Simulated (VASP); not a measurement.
Crystal: KBr.

```xyz
2
Lattice="0.0000 3.2493 3.2493 3.2493 0.0000 3.2493 3.2493 3.2493 0.0000" Properties=species:S:1:pos:R:3 pbc="T T T"
K     0.0000    0.0000    0.0000
Br    3.2493    3.2493    3.2493
```

This cell differs from its parent crystal: strain -1.6%.

Program: VASP 6.6.1. Alike in all runs: task single point; potentials or basis VASP PAW PBE potentials, release 64 (K_sv, Br); no spin polarisation; cell as given; cutoff (eV) 520.

Problem. Order these runs on this cell by their band gap on the k mesh, lowest first.
A. level PBE; k mesh 6 × 6 × 6; smearing fermi-dirac 0.02 eV
B. level HSE06; k mesh 4 × 4 × 4; smearing gaussian 0.01 eV; grid for exact exchange (PRECFOCK) Normal; share of exact exchange 0.25; screening parameter 0.2079 1/Å
C. level r2SCAN; k mesh 6 × 6 × 6; smearing gaussian 0.01 eV

Solution. A (4.56 eV), C (5.22 eV), B (5.74 eV).

Wall times with 2 atoms in the input: PBE single point, 27 s; r2SCAN single point, 1.8 min; HSE06 single point, 11 min. They ran on one MPI rank of AMD EPYC 7R43 (Zen 3). This isn't a like-for-like benchmark. The hosts were shared with other jobs, which can slow a run.
